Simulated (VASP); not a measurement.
WS2: single point with PBE+U

The system is WS2.

```
W S
1.0
     3.18000    0.00000    0.00000
    -1.59000    2.75396    0.00000
     0.00000    0.00000   12.50000
W S
2 4
Cartesian
  1.5900 0.9180 9.3750
  0.0000 1.8360 3.1250
  1.5900 0.9180 4.6875
  0.0000 1.8360 10.9375
  1.5900 0.9180 1.5625
  0.0000 1.8360 7.8125
```

```json
{
  "Program": "VASP 6.6.1",
  "Task": "single point",
  "Functional": "PBE",
  "Potentials or basis": "VASP PAW PBE potentials, release 64 (W_sv, S)",
  "Cutoff": "520 eV",
  "k mesh": "10 × 10 × 3",
  "Occupations": "fermi-dirac, width 0.05 eV",
  "Spin": "no spin polarisation",
  "Hubbard terms": "W d U = 1.0 eV",
  "Dipole correction": "no",
  "Further INCAR settings": "ALGO = Normal; EDIFF = 1e-07; NBANDS = 35"
}
```

* Pressure: 3.0 GPa
* Largest force: 0.221 eV/Å
* Band gap on the k mesh: 1.14 eV (least direct gap 2.08 eV)

Forces on the atoms (eV/Å):
```
W    0.000  0.000  0.000
W    0.000  0.000  0.000
S    0.000  0.000  0.221
S    0.000  0.000  0.221
S    0.000  0.000 -0.221
S    0.000  0.000 -0.221
```

Stress tensor (GPa, compression positive):
```
2.37 0.00 0.00
0.00 2.37 0.00
0.00 0.00 4.29
```

Levels at points of the mesh, in eV from the valence-band top:
```csv
k point,band 22,band 23,band 24,band 25,band 26,band 27,band 28,band 29,band 30,band 31
"(0.00, 0.00, 0.00)",-2.24,-2.24,-1.59,-1.08,0.00,2.26,2.26,2.27,2.27,2.35
"(0.50, 0.00, 0.00)",-2.71,-2.03,-1.87,-1.68,-1.52,2.24,2.28,2.58,2.80,3.15
```

Eigenvalues of the final occupation matrices:
| site | spin | trace | eigenvalues |
| --- | --- | --- | --- |
| site 1 d | 1 | 1.70 | 0.33 0.33 0.34 0.34 0.36 |
| site 1 d | 2 | 1.70 | 0.33 0.33 0.34 0.34 0.36 |
| site 2 d | 1 | 1.70 | 0.33 0.33 0.34 0.34 0.36 |
| site 2 d | 2 | 1.70 | 0.33 0.33 0.34 0.34 0.36 |

It took 2.3 min on 1 thread of Oxide Virtual Turin-like Processor (shared host), peak memory 0.24 GiB.

Caveat: the cell stands under pressure; spin-orbit coupling is left out, which moves the levels of the heavy elements; this functional lacks dispersion, which binds layers or chains, so the pressure and a relaxed spacing across them are unreliable. A k mesh can miss the band edges.
